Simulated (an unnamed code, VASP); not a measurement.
**One calculation of Cs, two programs**

The input POSCAR:

```
Cs
1.0
    4.9576319790      0.0000000000      0.0000000000
    0.0000000000      4.9576319790      0.0000000000
    0.0000000000      0.0000000000      4.9576319790
Cs
1
Direct
    0.0000000000      0.0000000000      0.0000000000
```

File INCAR.step1:

```
SYSTEM = Cs
ALGO     = Normal         ! electronic algorithm
EDIFF    = 1E-4           ! SCF threshold, eV
ENCUT    = 520            ! plane-wave cutoff, eV
GGA      = PE             ! functional
ISMEAR   = -1             ! smearing method
LASPH    = .True.         ! aspherical terms in the spheres
LCHARG   = .False.        ! write CHGCAR
LREAL    = .False.        ! projectors in reciprocal space
LWAVE    = .True.         ! write WAVECAR
NBANDS   = 10             ! bands
NELM     = 80             ! most SCF steps
PREC     = Accurate       ! precision mode
SIGMA    = 0.1            ! smearing width, eV
```

Contents of INCAR.step2:

```
SYSTEM = Cs
ALGO     = Normal         ! electronic algorithm
EDIFF    = 1E-6           ! SCF threshold, eV
ENCUT    = 520            ! plane-wave cutoff, eV
ISIF     = 2              ! what is computed and relaxed
ISMEAR   = -1             ! smearing method
ISTART   = 1            
LASPH    = .True.         ! aspherical terms in the spheres
LCHARG   = .False.        ! write CHGCAR
LMIXTAU  = .True.       
LREAL    = .False.        ! projectors in reciprocal space
LWAVE    = .False.        ! write WAVECAR
METAGGA  = R2SCAN         ! meta-GGA
NBANDS   = 10             ! bands
NELM     = 80             ! most SCF steps
PREC     = Accurate       ! precision mode
SIGMA    = 0.1            ! smearing width, eV
```

The input KPOINTS:

```
k-points
0
Gamma
  7 7 7
  0 0 0
```

Input for the unnamed code:

```yaml
crystal:
  lattice:
    - [4.957631979, 0.0, 0.0]
    - [0.0, 4.957631979, 0.0]
    - [0.0, 0.0, 4.957631979]
  atoms:
    - { symbol: Cs, position: [0.0, 0.0, 0.0] }
hamiltonian:
  xc: r2scan
  pseudopotentials:
    kind: paw
    paw:
      Cs: "pseudopotentials/Cs.paw"
basis:
  ecutwfc: 500
  fft_grid_basis: typed
kpoints:
  mp_grid: { grid: [7, 7, 7], shift: [0, 0, 0] }
magnetization:
  spin_polarized: false
scf:
  occupations: { method: fermi_dirac, width: 0.1 }
  lower_state_search: "off"
output:
  stress: true
  write_density: true
  write_potential: true
  elf: true
  volumetric_format: npy
```

Alike in both runs: task single point; functional r2SCAN; k mesh 7 × 7 × 7; occupations fermi-dirac, width 0.1 eV; no spin polarisation.

|  | VASP | unnamed code |
| --- | --- | --- |
| version | VASP 6.6.1 | unnamed code |
| potentials or method | VASP PAW PBE potentials, release 64 (Cs_sv) | plane waves (500 eV) with PAW, scalar-relativistic |
| plane-wave cutoff (eV) | 520 | 500 |
| valence electrons in the cell | 9 | 9 |

```tsv
	VASP	unnamed code	unnamed code less VASP
pressure (GPa)	0.1	0.1	0.00
```

VASP's potentials were made for PBE, not for r2SCAN. With one functional, cell and mesh, what is left measures potentials, basis and numerics.

Spin-orbit coupling is off throughout.

Run times:

- unnamed code: 10 s of wall time on 1 thread of an Intel Xeon Platinum 8259CL (Skylake/Cascade Lake), started by `dft run input.yaml --threads 1 --pin off --max-ram 3584MiB --backend cpu --events-out ev --progress --plain --runs-dir out`.

Each time is that of a single run on a shared host, so it is rough. A time includes anything else that the run computed. The unnamed code was a development build. These times show the scale of the cost.
